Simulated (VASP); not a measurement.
A run of VASP 6.6.1:

Contents of POSCAR:

```
BaS
1.0
    0.0000000000      3.6095087122      3.6095087122
    3.6095087122      0.0000000000      3.6095087122
    3.6095087122      3.6095087122      0.0000000000
Ba S
1 1
Direct
    0.0000000000      0.0000000000      0.0000000000
    0.2500000000      0.2500000000      0.2500000000
```

Contents of INCAR.step1:

```
SYSTEM = BaS
  PREC = Accurate
  ENCUT = 520
  EDIFF = 1E-5
  ISMEAR = 0
  SIGMA = 0.01
  LREAL = .False.
  LASPH = .True.
  NELM = 100
  ALGO = Normal
  ISIF = 2
  LWAVE = .True.
  NBANDS = 15
  GGA = PE
```

File INCAR.step2:

```
SYSTEM = BaS
  PREC = Accurate
  ENCUT = 520
  EDIFF = 1E-6
  ISMEAR = 0
  SIGMA = 0.01
  LREAL = .False.
  LASPH = .True.
  NELM = 100
  ALGO = Normal
  ISIF = 2
  LWAVE = .False.
  LCHARG = .True.
  GGA = PE
  LHFCALC = .True.
  HFSCREEN = 0.2079
  PRECFOCK = Normal
  LELF = .True.
  LVHAR = .True.
  NBANDS = 15
  ISTART = 1
```

Contents of KPOINTS:

```
regular mesh
0
Gamma
  4 4 4
  0 0 0
```

Potentials or basis: VASP PAW PBE potentials, release 64 (Ba_sv, S).

Run with:

```bash
$ cat potpaw_PBE.64/Ba_sv/POTCAR potpaw_PBE.64/S/POTCAR > POTCAR
$ cp INCAR.step1 INCAR
$ mpirun -np 1 vasp_std > vasp.out
$ cp INCAR.step2 INCAR
$ mpirun -np 1 vasp_std > vasp.out
```

Hardware: 1 thread of Intel(R) Xeon(R) 6975P-C (Granite Rapids) (shared host).

**Question.** How long does it take, and how much memory?

**Answer.** Wall time 6 min on 1 thread of Intel(R) Xeon(R) 6975P-C (Granite Rapids) (shared host), peak memory 0.35 GiB. Counts: k points 8.
